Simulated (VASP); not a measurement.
Runs of VASP 6.6.1 on SnO. The structure is that of space group P4/nmm (No. 129), or close to it. The cells are those of the table. 

| cell | gap on the mesh (eV) | pressure (GPa) | largest force (eV/Å) |
| --- | --- | --- | --- |
| a = 3.854, b = 3.854, c = 4.706 Å, 4 atoms | 0.19 | (b) | 0.31 |
| a = 4.014, b = 4.014, c = 4.339 Å, 4 atoms | (a) | -4.6 | 0.48 |
| a = 3.741, b = 3.741, c = 4.996 Å, 4 atoms | none | -1.2 | 0.11 |
| a = 3.578, b = 3.578, c = 5.461 Å, 4 atoms | none | 0.4 | 1.32 |
| a = 3.683, b = 3.683, c = 5.153 Å, 4 atoms | none | -0.6 | 0.45 |

Alike in all rows: task single point; level PBEsol+D3(BJ); potentials or basis VASP PAW PBE potentials, release 64 (Sn_d, O); no spin polarisation; k mesh 14 × 14 × 12; cutoff (eV) 520; smearing gaussian 0.15 eV.

Question: Estimate the missing entries.

Answer: (a) 0.66; (b) -2.5.

Caveats: semilocal functionals underestimate gaps, and a narrow one can read as zero; the PAW data sets were made with another functional, which shifts forces and pressure a little; spin-orbit coupling is left out, which moves the levels of the heavy elements; the stress differs along the axes, from -8 to 1 GPa (at least some runs); the stress differs along the axes, from -11 to 6 GPa (at least some runs); the stress differs along the axes, from -6 to 2 GPa (at least some runs).

A k mesh can miss the band edges, and the runs leave out spin-orbit coupling on Sn.

A gap of «none» marks levels without a gap at the run's occupations.

Cost: 5 timed runs behind this (PBEsol+D3(BJ) single point; inputs of 4 atoms) took 9.9 to 12 min of wall time each (median 10 min), on one MPI rank of Intel Xeon 8259CL. Launch command: `mpirun -np 1 vasp_std > vasp.out`. The hosts were shared, so the times are rough.
